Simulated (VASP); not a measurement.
# KCaCl3 (P4/mmm) in VASP: further runs, part 2 of 2

VASP 6.6.1. The steps go on from the part before.

### 3 Single point, LDA (strain +0.000 along x and y, -0.080 along z)

INCAR reads:

```
SYSTEM = KCaCl3
ALGO = Normal ; EDIFF = 1E-6
ENCUT = 520 ; ISIF = 2
ISMEAR = 0 ; LASPH = .True.
LCHARG = .False. ; LREAL = .False.
LWAVE = .False. ; NBANDS = 28
NELM = 80 ; PREC = Accurate
SIGMA = 0.05
```

KPOINTS reads:

```
k-points
0
Gamma
  4 4 4
  0 0 0
```

POSCAR reads:

```
KCaCl3
1.0
    5.3935230000      0.0000000000      0.0000000000
    0.0000000000      5.3935230000      0.0000000000
    0.0000000000      0.0000000000      4.9620411600
K Ca Cl
1 1 3
Direct
    0.0000000000      0.0000000000      0.0000000000
    0.5000000000      0.5000000000      0.5000000000
    0.0000000000      0.5000000000      0.5000000000
    0.5000000000      0.0000000000      0.5000000000
    0.5000000000      0.5000000000      0.0000000000
```

Potentials or basis: VASP PAW LDA potentials, release 64 (K_sv, Ca_sv, Cl).

Started as:

```sh
cat potpaw_LDA.64/K_sv/POTCAR potpaw_LDA.64/Ca_sv/POTCAR potpaw_LDA.64/Cl/POTCAR > POTCAR
mpirun -np 1 vasp_std > vasp.out
```

OUTCAR:

```text
SYSTEM = KCaCl3
   EDIFF = 1E-6
   ENCUT = 520
   ISIF = 2
   ISMEAR = 0
   LASPH = .True.
   LREAL = .False.
   NELM = 80
   PREC = Accurate

 ion  position               nearest neighbor table
   1  0.000  0.000  0.000-
   2  0.500  0.500  0.500-   5 2.48   5 2.48   3 2.70   4 2.70   4 2.70   3 2.70
   3  0.000  0.500  0.500-   2 2.70   2 2.70
   4  0.500  0.000  0.500-   2 2.70   2 2.70
   5  0.500  0.500  0.000-   2 2.48   2 2.48

  LATTYP: Found a simple tetragonal cell.
 ALAT       =     5.3935230000
 C/A-ratio  =     0.9200000000

  Lattice vectors:

 A1 = (   5.3935230000,   0.0000000000,   0.0000000000)
 A2 = (   0.0000000000,   5.3935230000,   0.0000000000)
 A3 = (   0.0000000000,   0.0000000000,   4.9620411600)

Analysis of symmetry for initial positions (statically):
=====================================================================
 Subroutine PRICEL returns:
 Original cell was already a primitive cell.

 Routine SETGRP: Setting up the symmetry group for a
 simple tetragonal supercell.

 Subroutine GETGRP returns: Found 16 space group operations
 (whereof 16 operations were pure point group operations)
 out of a pool of 16 trial point group operations.

The static configuration has the point symmetry D_4h.

Analysis of symmetry for dynamics (positions and initial velocities):
=====================================================================
 Subroutine PRICEL returns:
 Original cell was already a primitive cell.

 Routine SETGRP: Setting up the symmetry group for a
 simple tetragonal supercell.

[... 114 lines left out ...]
   NELECT =      40.0000    total number of electrons
   NUPDOWN=      -1.0000    fix difference up-down
   EMIN   =  10.00;   EMAX   =-10.00  energy-range for DOS
   EFERMI =   0.00;   METHOD = LEGACY
   ISMEAR =     0;   SIGMA  =   0.05  broadening in eV -4-tet -1-fermi 0-gaus
   EFERMI_NEDOS =   21; number of points for ismear=-14 and -15
   IALGO  =     38    algorithm
   IMIX   =      4    mixing-type and parameters
     AMIX     =   0.40;   BMIX     =  1.00
     AMIX_MAG =   1.60;   BMIX_MAG =  1.00
  volume/ion in A,a.u.               =      28.87       194.82
  Fermi-wavevector in a.u.,A,eV,Ry     =   1.067316  2.016935 15.499259  1.139163
  Thomas-Fermi vector in A             =   2.202929
   LORBIT       =      0    0 simple, 1 ext, 2 COOP (PROOUT), +10 PAW based schemes
   GGA     = CA    functional components
   LHFCALC =     F    Hartree Fock is set to
   AEXX    =    0.0000 exact exchange contribution
   IVDW    =     0    specifies the selected vdW correction
   LEPSILON=     F    determine dielectric tensor
   LRPA    =     F    only Hartree local field effects (RPA)
 non-spin polarized calculation
 Gauss-broadening in eV      SIGMA  =   0.05
  energy-cutoff  :      520.00
  volume of cell :      144.35
 maximum number of plane-waves:      3952
   NGX = 21   NGY = 21   NGZ = 19

 number of electron      39.9999989 magnetization

 Free energy of the ion-electron system (eV)
  ---------------------------------------------------
  ext. energy  EPLUGINS =         0.00000000
  ---------------------------------------------------
  free energy    TOTEN  =       -21.09417195 eV

  energy without entropy =      -21.09417195  energy(sigma->0) =      -21.09417195

 E-fermi :  -0.6224     XC(G=0):  -8.4220

 val. band max:       -0.8875773835   @ k =   0.5000   0.5000   0.5000
 cond. band min:       3.5933904122   @ k =   0.0000   0.0000   0.0000
 fundamental gap:      4.4809677957
 Fermi energy:        -0.6223651927

 k-point     1 :       0.0000    0.0000    0.0000
  band No.  band energies     occupation
      1     -38.1654      2.00000
      2     -28.7485      2.00000
      3     -19.6636      2.00000
      4     -19.5546      2.00000
      5     -19.5546      2.00000
      6     -13.9429      2.00000
[... 547 lines left out ...]
     27       6.9704      0.00000
     28       8.6975      0.00000

------------------------ aborting loop because EDIFF is reached ----------------------------------------

  FORCE on cell =-STRESS in cart. coord.  units (eV):
  Direction    XX          YY          ZZ          XY          YZ          ZX
  --------------------------------------------------------------------------------------
  -------------------------------------------------------------------------------------
  Total       -1.9007673     -1.9007673      3.3762173      0.0000000      0.0000000      0.0000000
  in kB      -21.0976512    -21.0976512     37.4744736      0.0000000      0.0000000      0.0000000
  external PRESSURE =      -1.5736096 kB  Pullay stress =       0.0000000 kB

 VOLUME and BASIS-vectors are now :
 -----------------------------------------------------------------------------
  energy-cutoff  :      520.00
  volume of cell :      144.35
      direct lattice vectors                 reciprocal lattice vectors
     5.393523000  0.000000000  0.000000000     0.185407571  0.000000000  0.000000000
     0.000000000  5.393523000  0.000000000     0.000000000  0.185407571  0.000000000
     0.000000000  0.000000000  4.962041160     0.000000000  0.000000000  0.201529969

 POSITION                                       TOTAL-FORCE (eV/Angst)
 -----------------------------------------------------------------------------------
      0.00000      0.00000      0.00000         0.000000      0.000000      0.000000
      2.69676      2.69676      2.48102         0.000000      0.000000      0.000000
      0.00000      2.69676      2.48102         0.000000      0.000000      0.000000
      2.69676      0.00000      2.48102         0.000000      0.000000      0.000000
      2.69676      2.69676      0.00000         0.000000      0.000000      0.000000
 -----------------------------------------------------------------------------------
    total drift:                                0.000000      0.000000     -0.000000

  FREE ENERGIE OF THE ION-ELECTRON SYSTEM (eV)
  ---------------------------------------------------
  free  energy   TOTEN  =       -21.0941719488 eV

  energy  without entropy=      -21.0941719488  energy(sigma->0) =      -21.09417195
```

OSZICAR:

```text
N       E                     dE             d eps       ncg     rms          rms(c)
DAV:   1     0.341494822426E+03    0.34149E+03   -0.18669E+04  1008   0.129E+03
DAV:   2     0.527376510900E+01   -0.33622E+03   -0.32787E+03  1240   0.341E+02
DAV:   3    -0.209824418615E+02   -0.26256E+02   -0.26152E+02  1496   0.859E+01
DAV:   4    -0.218008200787E+02   -0.81838E+00   -0.81637E+00  1776   0.144E+01
DAV:   5    -0.218230837539E+02   -0.22264E-01   -0.22262E-01  1500   0.143E+00    0.528E+00
DAV:   6    -0.212670421105E+02    0.55604E+00   -0.91163E-01  1208   0.356E+00    0.365E+00
DAV:   7    -0.211155057585E+02    0.15154E+00   -0.32905E-01  1384   0.255E+00    0.163E+00
DAV:   8    -0.210950638183E+02    0.20442E-01   -0.51415E-02  1572   0.128E+00    0.234E-01
DAV:   9    -0.210944517212E+02    0.61210E-03   -0.38289E-03  1388   0.397E-01    0.115E-01
DAV:  10    -0.210942034469E+02    0.24827E-03   -0.75496E-04  1616   0.144E-01    0.386E-02
DAV:  11    -0.210941740920E+02    0.29355E-04   -0.80758E-05  1440   0.589E-02    0.176E-02
DAV:  12    -0.210941717526E+02    0.23395E-05   -0.25686E-05  1540   0.266E-02    0.459E-03
DAV:  13    -0.210941719488E+02   -0.19622E-06   -0.22493E-06  1284   0.847E-03
   1 F= -.21094172E+02 E0= -.21094172E+02  d E =-.750068E-15
```

stdout:

```text
POSCAR found type information on POSCAR K CaCl
 POSCAR found :  3 types and       5 ions
 scaLAPACK will be used
 LDA part: xc-table for (Slater(with rela. corr.)+CA(PZ))
 , standard interpolation
 POSCAR, INCAR and KPOINTS ok, starting setup
 FFT: planning ... GRIDC
 FFT: planning ... GRID_SOFT
 FFT: planning ... GRID
 WAVECAR not read
 entering main loop
```

Wall time 34 s (1 thread of Intel Xeon 8481C, shared host); peak memory 0.24 GiB.

What came out:

| Property | Result |
| --- | --- |
| Free energy | -21.0942 eV |
| Pressure | -0.2 GPa |
| Band gap on the k mesh | 4.48 eV (least direct gap 4.73 eV) |

Stress tensor (GPa, compression positive):
```
-2.11  0.00  0.00
 0.00 -2.11  0.00
 0.00  0.00  3.75
```

Levels at points of the mesh, in eV from the valence-band top:
```tsv
k point	band 16	band 17	band 18	band 19	band 20	band 21	band 22	band 23	band 24	band 25
(0.00, 0.00, 0.00)	-0.65	-0.53	-0.30	-0.30	-0.25	4.48	5.37	5.38	5.38	6.64
(0.50, 0.00, 0.00)	-0.96	-0.86	-0.81	-0.39	-0.37	5.53	6.31	6.48	6.49	6.57
(0.50, 0.50, 0.00)	-1.11	-1.11	-0.90	-0.90	-0.12	6.54	6.54	7.09	7.70	7.71
(0.00, 0.00, 0.50)	-1.26	-1.24	-0.80	-0.46	-0.46	5.67	6.38	6.72	7.08	7.08
(0.50, 0.00, 0.50)	-1.15	-1.00	-0.94	-0.93	-0.02	6.71	7.08	7.13	7.28	7.85
(0.50, 0.50, 0.50)	-1.69	-1.41	-0.09	0.00	0.00	6.04	7.11	7.19	7.19	7.56
```

Caveat: the cell differs from its parent crystal (strain +0.000 along x and y, -0.080 along z); the stress differs along the axes, from -2 to 4 GPa.

### 4 Single point, LDA (strain +0.080 along x and y, -0.080 along z)

INCAR reads:

```
SYSTEM = KCaCl3
ALGO = Normal
EDIFF = 1E-6
ENCUT = 520
ISIF = 2
ISMEAR = 0
LASPH = .TRUE.
LCHARG = .FALSE.
LREAL = .FALSE.
LWAVE = .FALSE.
NBANDS = 28
NELM = 100
PREC = Accurate
SIGMA = 0.05
```

KPOINTS reads:

```
k-points
0
G
  4 4 4
  0 0 0
```

POSCAR: that of step 3 with these lines changed.

```diff
@@ -2,4 +2,4 @@
 1.0
-    5.3935230000      0.0000000000      0.0000000000
-    0.0000000000      5.3935230000      0.0000000000
+    5.8250048400      0.0000000000      0.0000000000
+    0.0000000000      5.8250048400      0.0000000000
     0.0000000000      0.0000000000      4.9620411600
```

Started as:

```sh
cat potpaw_LDA.64/K_sv/POTCAR potpaw_LDA.64/Ca_sv/POTCAR potpaw_LDA.64/Cl/POTCAR > POTCAR
mpirun -np 1 vasp_std > vasp.out
```

It took 54 s on 1 thread of Intel Xeon 8481C, shared host; peak memory 0.29 GiB.

It converged, with:

- Free energy: -20.5308 eV
- Pressure: -2.5 GPa
- Band gap on the k mesh: 4.14 eV (least direct gap 4.31 eV)

Stress tensor (GPa, compression positive):
```
-4.90  0.00  0.00
 0.00 -4.90  0.00
 0.00  0.00  2.25
```

Levels at points of the mesh, in eV from the valence-band top:
| k point | band 17 | band 18 | band 19 | band 20 | band 21 | band 22 | band 23 | band 24 |
| --- | --- | --- | --- | --- | --- | --- | --- | --- |
| (0.00, 0.00, 0.00) | -0.24 | -0.24 | -0.24 | -0.17 | 4.14 | 5.37 | 5.37 | 5.38 |
| (0.50, 0.00, 0.00) | -0.57 | -0.44 | -0.33 | -0.22 | 5.45 | 5.74 | 5.84 | 6.01 |
| (0.50, 0.50, 0.00) | -1.00 | -0.45 | -0.45 | -0.06 | 6.03 | 6.03 | 6.41 | 7.13 |
| (0.00, 0.00, 0.50) | -0.83 | -0.50 | -0.32 | -0.32 | 5.67 | 5.69 | 6.46 | 6.58 |
| (0.50, 0.00, 0.50) | -0.63 | -0.61 | -0.60 | -0.02 | 6.31 | 6.34 | 6.80 | 6.97 |
| (0.50, 0.50, 0.50) | -0.97 | -0.03 | 0.00 | 0.00 | 5.94 | 6.87 | 6.91 | 6.91 |

Caveat: the cell differs from its parent crystal (strain +0.080 along x and y, -0.080 along z); the stress differs along the axes, from -5 to 2 GPa.

### 5 Summary

| cell | gap on the mesh (eV) | pressure (GPa) |
| --- | --- | --- |
| a = 5.178, b = 5.178, c = 5.825 Å, 5 atoms | 4.20 | -1.8 |
| a = 5.394, b = 5.394, c = 4.962 Å, 5 atoms | 4.48 | -0.2 |
| a = 5.825, b = 5.825, c = 4.962 Å, 5 atoms | 4.14 | -2.5 |

Alike in all rows: task single point; level LDA; potentials or basis VASP PAW LDA potentials, release 64 (K_sv, Ca_sv, Cl); no spin polarisation; k mesh 4 × 4 × 4; cutoff (eV) 520; smearing gaussian 0.05 eV.

Caveats: the stress differs along the axes, from -2 to 4 GPa (at least some runs); the stress differs along the axes, from -5 to 2 GPa (at least some runs).

Total energies depend on the potentials used, so only differences within one code and one set of settings carry meaning.
